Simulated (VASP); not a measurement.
# SiF (Pm-3m) in VASP: notebook, part 2 of 2

VASP 6.6.1. The steps go on from the part before.

### Step 3. Single point, PBE, collinear spin, ferromagnetic start

This run uses another cell than the first one, of 13.90 Å³/atom, 0.779 times its volume.

INCAR reads:

```
SYSTEM = SiF
PREC = Accurate
ENCUT = 600
EDIFF = 1E-6
ISMEAR = 0
SIGMA = 0.1
LREAL = .False.
LASPH = .True.
NELM = 200
ALGO = Normal
ISIF = 2
LWAVE = .False.
LCHARG = .False.
ISPIN = 2
MAGMOM = 0.25 0
LORBIT = 11
GGA = PE
NBANDS = 16
GGA_COMPAT = .False.
```

KPOINTS reads:

```
regular mesh
0
Gamma
  18 18 18
  0 0 0
```

POSCAR reads:

```
SiF
1.0
    3.0296286395      0.0000000000      0.0000000000
    0.0000000000      3.0296286395      0.0000000000
    0.0000000000      0.0000000000      3.0296286395
Si F
1 1
Direct
    0.5000000000      0.5000000000      0.5000000000
    0.0000000000      0.0000000000      0.0000000000
```

Potentials or basis: VASP PAW PBE potentials, release 64 (Si, F).

Run with:

```bash
> cat potpaw_PBE.64/Si/POTCAR potpaw_PBE.64/F/POTCAR > POTCAR
> mpirun -np 1 vasp_std > vasp.out
```

OUTCAR:

```text
SYSTEM = SiF
   PREC = Accurate
   ENCUT = 600
   EDIFF = 1E-6
   ISMEAR = 0
   LREAL = .False.
   LASPH = .True.
   NELM = 200
   ISIF = 2
   ISPIN = 2
   LORBIT = 11
   GGA = PE

 ion  position               nearest neighbor table
   1  0.500  0.500  0.500-
   2  0.000  0.000  0.000-

  LATTYP: Found a simple cubic cell.
 ALAT       =     3.0296286395

  Lattice vectors:

 A1 = (   3.0296286395,   0.0000000000,   0.0000000000)
 A2 = (   0.0000000000,   3.0296286395,   0.0000000000)
 A3 = (   0.0000000000,   0.0000000000,   3.0296286395)

Analysis of symmetry for initial positions (statically):
=====================================================================
 Subroutine PRICEL returns:
 Original cell was already a primitive cell.

 Routine SETGRP: Setting up the symmetry group for a
 simple cubic supercell.

 Subroutine GETGRP returns: Found 48 space group operations
[... 9 lines left out ...]

 Routine SETGRP: Setting up the symmetry group for a
 simple cubic supercell.

 Subroutine GETGRP returns: Found 48 space group operations
 (whereof 48 operations were pure point group operations)
 out of a pool of 48 trial point group operations.

The dynamic configuration has the point symmetry O_h .

Analysis of structural, dynamic, and magnetic symmetry:
=====================================================================
 Subroutine PRICEL returns:
 Original cell was already a primitive cell.

 Routine SETGRP: Setting up the symmetry group for a
 simple cubic supercell.

 Subroutine GETGRP returns: Found 48 space group operations
 (whereof 48 operations were pure point group operations)
 out of a pool of 48 trial point group operations.

The overall configuration has the point symmetry O_h .

 Subroutine INISYM returns: Found 48 space group operations
[... 5 lines left out ...]
                                     Primitive cell

  volume of cell :      27.8079

  direct lattice vectors                    reciprocal lattice vectors
     3.029628639  0.000000000  0.000000000     0.330073458  0.000000000  0.000000000
     0.000000000  3.029628639  0.000000000     0.000000000  0.330073458  0.000000000
     0.000000000  0.000000000  3.029628639     0.000000000  0.000000000  0.330073458

  length of vectors
     3.029628639  3.029628639  3.029628639     0.330073458  0.330073458  0.330073458

  position of ions in fractional coordinates (direct lattice)
     0.500000000  0.500000000  0.500000000
     0.000000000  0.000000000  0.000000000

  ion indices of the primitive-cell ions
   primitive index   ion index
                 1           1
                 2           2

----------------------------------------------------------------------------------------

 KPOINTS: regular mesh

Automatic generation of k-mesh.
 Grid dimensions read from file:
 generate k-points for:   18   18   18

 Generating k-lattice:

  Cartesian coordinates                     Fractional coordinates (reciprocal lattice)
     0.018337414  0.000000000  0.000000000     0.055555556  0.000000000  0.000000000
     0.000000000  0.018337414  0.000000000     0.000000000  0.055555556  0.000000000
     0.000000000  0.000000000  0.018337414     0.000000000  0.000000000  0.055555556

  Length of vectors
     0.018337414  0.018337414  0.018337414

[... 40 lines left out ...]
   ions per type =               1   1
   NGX,Y,Z   is equivalent  to a cutoff of  13.17, 13.17, 13.17 a.u.
   NGXF,Y,Z  is equivalent  to a cutoff of  26.34, 26.34, 26.34 a.u.
 SYSTEM =  SiF
   PREC   = accura    normal or accurate (medium, high low for compatibility)
   ISTART =      0    job   : 0-new  1-cont  2-samecut
   ICHARG =      2    charge: 1-file 2-atom 10-const
   ISPIN  =      2    spin polarized calculation?
   LNONCOLLINEAR =      F non collinear calculations
   LSORBIT =      F    spin-orbit coupling
   LASPH  =      T    aspherical Exc in radial PAW
   ENCUT  =  600.0 eV  44.10 Ry    6.64 a.u.   6.05  6.05  6.05*2*pi/ulx,y,z
   NELM   =    200;   NELMIN=  2; NELMDL= -5     # of ELM steps
   EDIFF  = 0.1E-05   stopping-criterion for ELM
   LREAL  =      F    real-space projection
   EDIFFG = 0.1E-04   stopping-criterion for IOM
   NSW    =      0    number of steps for IOM
   IBRION =     -1    ionic relax: 0-MD 1-quasi-New 2-CG
   NFREE  =      0    steps in history (QN), initial steepest desc. (CG)
   ISIF   =      2    stress and relaxation
   ISYM   =      2    0-nonsym 1-usesym 2-fastsym
   POTIM  = 0.5000    time-step for ionic-motion
   TEBEG  =    0.0;   TEEND  =   0.0 temperature during run
   PSTRESS=    0.0 pullay stress
   NELECT =      11.0000    total number of electrons
   NUPDOWN=      -1.0000    fix difference up-down
   EMIN   =  10.00;   EMAX   =-10.00  energy-range for DOS
   EFERMI =   0.00;   METHOD = LEGACY
   ISMEAR =     0;   SIGMA  =   0.10  broadening in eV -4-tet -1-fermi 0-gaus
   EFERMI_NEDOS =   21; number of points for ismear=-14 and -15
   IALGO  =     38    algorithm
   IMIX   =      4    mixing-type and parameters
     AMIX     =   0.40;   BMIX     =  1.00
     AMIX_MAG =   1.60;   BMIX_MAG =  1.00
  volume/ion in A,a.u.               =      13.90        93.83
  Fermi-wavevector in a.u.,A,eV,Ry     =   1.201756  2.270990 19.649774  1.444218
  Thomas-Fermi vector in A             =   2.337556
   LORBIT       =     11    0 simple, 1 ext, 2 COOP (PROOUT), +10 PAW based schemes
   GGA     = PE    functional components
   LHFCALC =     F    Hartree Fock is set to
   AEXX    =    0.0000 exact exchange contribution
   IVDW    =     0    specifies the selected vdW correction
   LEPSILON=     F    determine dielectric tensor
   LRPA    =     F    only Hartree local field effects (RPA)
 spin polarized calculation
 Gauss-broadening in eV      SIGMA  =   0.10
  energy-cutoff  :      600.00
  volume of cell :       27.81
 maximum number of plane-waves:       952
   NGX = 13   NGY = 13   NGZ = 13

 number of electron      11.0000013 magnetization       0.0013472

 Free energy of the ion-electron system (eV)
  ---------------------------------------------------
  ext. energy  EPLUGINS =         0.00000000
  ---------------------------------------------------
  free energy    TOTEN  =        -7.79469335 eV

  energy without entropy =       -7.78558941  energy(sigma->0) =       -7.79014138

 E-fermi :   5.7809     XC(G=0): -10.2999

 val. band max:        5.7731480355   @ k =   0.4444   0.4444   0.2778
 cond. band min:       5.7826999083   @ k =   0.5000   0.3333   0.2222
 fundamental gap:      0.0095518729
 Fermi energy:         5.7808576395

 spin component 1

 k-point     1 :       0.0000    0.0000    0.0000
  band No.  band energies     occupation
      1     -18.3132      1.00000
      2      -3.1928      1.00000
      3       0.5891      1.00000
      4       0.5891      1.00000
      5       0.5891      1.00000
      6      10.9203      0.00000
[... 435 lines left out ...]
      5       1.9996      1.00000
      6       5.5047      0.99995
[... 8 lines left out ...]
     15      25.9372      0.00000
     16      27.8034      0.00000

 [... further k-points ...]

 spin component 2

 k-point     1 :       0.0000    0.0000    0.0000
  band No.  band energies     occupation
      1     -18.3128      1.00000
      2      -3.1915      1.00000
      3       0.5895      1.00000
      4       0.5895      1.00000
      5       0.5895      1.00000
      6      10.9214      0.00000
[... 435 lines left out ...]
      5       2.0003      1.00000
      6       5.5059      0.99995
[... 8 lines left out ...]
     15      25.9378      0.00000
     16      27.8044      0.00000

 [... further k-points ...]
[... 5 lines left out ...]
  --------------------------------------------------------------------------------------
  -------------------------------------------------------------------------------------
  Total       -0.0502894     -0.0502894     -0.0502894      0.0000000      0.0000000     -0.0000000
  in kB       -2.8974685     -2.8974685     -2.8974685      0.0000000      0.0000000     -0.0000000
  external PRESSURE =      -2.8974685 kB  Pullay stress =       0.0000000 kB

 VOLUME and BASIS-vectors are now :
 -----------------------------------------------------------------------------
  energy-cutoff  :      600.00
  volume of cell :       27.81
      direct lattice vectors                 reciprocal lattice vectors
     3.029628639  0.000000000  0.000000000     0.330073458  0.000000000  0.000000000
     0.000000000  3.029628639  0.000000000     0.000000000  0.330073458  0.000000000
     0.000000000  0.000000000  3.029628639     0.000000000  0.000000000  0.330073458

 POSITION                                       TOTAL-FORCE (eV/Angst)
 -----------------------------------------------------------------------------------
      1.51481      1.51481      1.51481         0.000000      0.000000      0.000000
      0.00000      0.00000      0.00000         0.000000      0.000000      0.000000
 -----------------------------------------------------------------------------------
    total drift:                               -0.000000      0.000000      0.000000

  FREE ENERGIE OF THE ION-ELECTRON SYSTEM (eV)
  ---------------------------------------------------
  free  energy   TOTEN  =        -7.7946933451 eV

  energy  without entropy=       -7.7855894067  energy(sigma->0) =       -7.79014138

 total charge

# of ion       s       p       d       tot
------------------------------------------
    1        0.987   0.454   0.000   1.441
    2        1.759   4.245   0.000   6.004
--------------------------------------------------
tot          2.747   4.699   0.000   7.446

 magnetization (x)

# of ion       s       p       d       tot
------------------------------------------
    1        0.000   0.000   0.000   0.000
    2        0.000   0.000   0.000   0.000
--------------------------------------------------
tot          0.000   0.001   0.000   0.001
```

OSZICAR:

```text
N       E                     dE             d eps       ncg     rms          rms(c)
DAV:   1     0.264085028313E+02    0.26409E+02   -0.50667E+03 14104   0.644E+02
DAV:   2    -0.781552976047E+01   -0.34224E+02   -0.32317E+02 18768   0.133E+02
DAV:   3    -0.859380368311E+01   -0.77827E+00   -0.77562E+00 17296   0.165E+01
DAV:   4    -0.859542465135E+01   -0.16210E-02   -0.16209E-02 18312   0.980E-01
DAV:   5    -0.859543121362E+01   -0.65623E-05   -0.65616E-05 17608   0.605E-02    0.533E+00
DAV:   6    -0.786817465046E+01    0.72726E+00   -0.54354E+00 15192   0.134E+01    0.259E+00
DAV:   7    -0.780640279249E+01    0.61772E-01   -0.41483E-01 15896   0.348E+00    0.832E-01
DAV:   8    -0.779651168844E+01    0.98911E-02   -0.77444E-02 16560   0.174E+00    0.247E-01
DAV:   9    -0.779451439991E+01    0.19973E-02   -0.62369E-03 16128   0.385E-01    0.762E-02
DAV:  10    -0.779461341276E+01   -0.99013E-04   -0.18337E-04 18560   0.840E-02    0.443E-02
DAV:  11    -0.779468421697E+01   -0.70804E-04   -0.95277E-05 16880   0.540E-02    0.190E-02
DAV:  12    -0.779468558541E+01   -0.13684E-05   -0.81297E-06 18456   0.200E-02    0.771E-03
DAV:  13    -0.779469034129E+01   -0.47559E-05   -0.45082E-06 17704   0.111E-02    0.478E-03
DAV:  14    -0.779469305348E+01   -0.27122E-05   -0.51025E-06 18504   0.111E-02    0.188E-03
DAV:  15    -0.779469334505E+01   -0.29157E-06   -0.49574E-07  8896   0.393E-03
   1 F= -.77946933E+01 E0= -.77901414E+01  d E =-.910394E-02  mag=     0.0004
```

stdout:

```text
POSCAR found type information on POSCAR SiF
 POSCAR found :  2 types and       2 ions
 scaLAPACK will be used
 LDA part: xc-table for (Slater+PW92), standard interpolation
 POSCAR, INCAR and KPOINTS ok, starting setup
 FFT: planning ... GRIDC
 FFT: planning ... GRID_SOFT
 FFT: planning ... GRID
 WAVECAR not read
 entering main loop
```

It took 3.9 min on 1 thread of AMD EPYC 7R13, shared host; peak memory 0.24 GiB.

What came out:

```yaml
Free_energy: -7.7947 eV
Pressure: -0.3 GPa
Net_moment: 0.00 μB per cell
Valence_electrons_inside_the_program's_atomic_spheres: Si 1.44; F 6.00
```
